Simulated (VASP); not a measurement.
# Al12N: relaxation of the atoms with PBE

System: Al12N, a slab with vacuum.

```
CELL_PARAMETERS angstrom
5.71352 0.00000 0.00000
0.00000 5.71352 0.00000
0.00000 0.00000 19.67470
ATOMIC_POSITIONS crystal
Al 0.25000 0.25000 0.20331
Al 0.25000 0.75000 0.20331
Al 0.75000 0.25000 0.20331
Al 0.75000 0.75000 0.20331
Al 0.00000 0.00000 0.30927
Al 0.00000 0.50000 0.30927
Al 0.50000 0.00000 0.30927
Al 0.50000 0.50000 0.30927
Al 0.25000 0.25000 0.41549
Al 0.25000 0.75000 0.41549
Al 0.75000 0.25000 0.41549
Al 0.75000 0.75000 0.41549
N 0.33333 0.50000 0.46557
```

- Program: VASP 6.6.1
- Task: relaxation of the atoms
- Functional: PBE
- Potentials or basis: VASP PAW PBE potentials, release 64 (Al, N)
- Cutoff: 520 eV
- k mesh: 5 × 5 × 1
- Occupations: gaussian, width 0.1 eV
- Spin: no spin polarisation
- Dipole correction: yes
- Atoms held fixed (from 0): [0, 1, 2, 3, 4, 5, 6, 7, 8, 9, 10, 11]
- Further INCAR settings: ALGO = Fast; EDIFF = 1e-06; IBRION = 2; EDIFFG = -0.025; NSW = 36
- Atoms held along some axes (from 0): atom 12 along a and b

The energy gained by relaxing is 0.0 meV/atom, the ionic steps are 2 and the band gap on the k mesh is zero (an odd number of electrons rules out a gap without spin polarisation).

Final structure:
```
Al N
1.0
     5.71352    0.00000    0.00000
     0.00000    5.71352    0.00000
     0.00000    0.00000   19.67470
Al N
12 1
Direct
  0.25000 0.25000 0.20331
  0.25000 0.75000 0.20331
  0.75000 0.25000 0.20331
  0.75000 0.75000 0.20331
  0.00000 0.00000 0.30927
  0.00000 0.50000 0.30927
  0.50000 0.00000 0.30927
  0.50000 0.50000 0.30927
  0.25000 0.25000 0.41549
  0.25000 0.75000 0.41549
  0.75000 0.25000 0.41549
  0.75000 0.75000 0.41549
  0.33333 0.50000 0.46548
```

Levels at points of the mesh, in eV from the Fermi level:
```
           k point  band 18  band 19  band 20  band 21  band 22  band 23
(0.00, 0.00, 0.00)    -1.05    -0.80    -0.51    -0.34    -0.23    -0.04
```

Run time: 9.2 min on 1 thread of Oxide Virtual Turin-like Processor (shared host), peak memory 0.61 GiB.
